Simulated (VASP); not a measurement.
A run of VASP 6.6.1 is set up as follows.

Contents of POSCAR:

```
CdSiN2
1.0
    3.2420160028      0.0000000000      0.0000000000
   -1.6210080014      2.8076682179      0.0000000000
    0.0000000000      0.0000000000      5.6473596536
Cd Si N
1 1 2
Direct
    0.3333333333      0.6666666667      0.0043808682
    0.6666666667      0.3333333333      0.5228242740
    0.3333333333      0.6666666667      0.4114422622
    0.6666666667      0.3333333333      0.8113525956
```

Contents of INCAR.step1:

```
PREC = Accurate ; ENCUT = 660
ISMEAR = -1 ; SIGMA = 0.02
LREAL = F ; LASPH = T
NELM = 120 ; NBANDS = 21
GGA = PE ; ALGO = Normal
EDIFF = 1E-5 ; LWAVE = T
LCHARG = F ; GGA_COMPAT = F
```

INCAR.step2

```
PREC = Accurate ; ENCUT = 660
EDIFF = 1E-6 ; ISMEAR = -1
SIGMA = 0.02 ; LREAL = F
LASPH = T ; NELM = 120
ALGO = Normal ; ISIF = 2
LWAVE = F ; LCHARG = F
METAGGA = R2SCAN ; LMIXTAU = T
NBANDS = 21 ; ISTART = 1
GGA_COMPAT = F
```

The input KPOINTS:

```
Automatic mesh
0
Gamma
  12 12 4
```

Potentials or basis: VASP PAW PBE potentials, release 64 (Cd, Si, N).

Launch:

```sh
$ cat potpaw_PBE.64/Cd/POTCAR potpaw_PBE.64/Si/POTCAR potpaw_PBE.64/N/POTCAR > POTCAR
$ cp INCAR.step1 INCAR
$ mpirun -np 1 vasp_std > vasp.out
$ cp INCAR.step2 INCAR
$ mpirun -np 1 vasp_std > vasp.out
```

Q: What does it give for the pressure?

A: -5.7 GPa.

Q: Predict the largest force.

A: 0.131 eV/Å.

Forces in eV/Å, atoms in the order of the input:
```
Cd   0.000  0.000  0.109
Si   0.000  0.000  0.012
N    0.000  0.000  0.009
N    0.000  0.000 -0.131
```

Caveat: the cell differs from its parent crystal (epitaxial xy strain +4.0%); the stress differs along the axes, from -9 to 1 GPa; the PAW data sets were made with another functional, which shifts forces and pressure a little.

Timing: the r2SCAN single point behind this (4 atoms in its input) took 9.5 min of wall time on one MPI rank of Intel Xeon 8259CL. The host was shared with other jobs, which can slow a run.
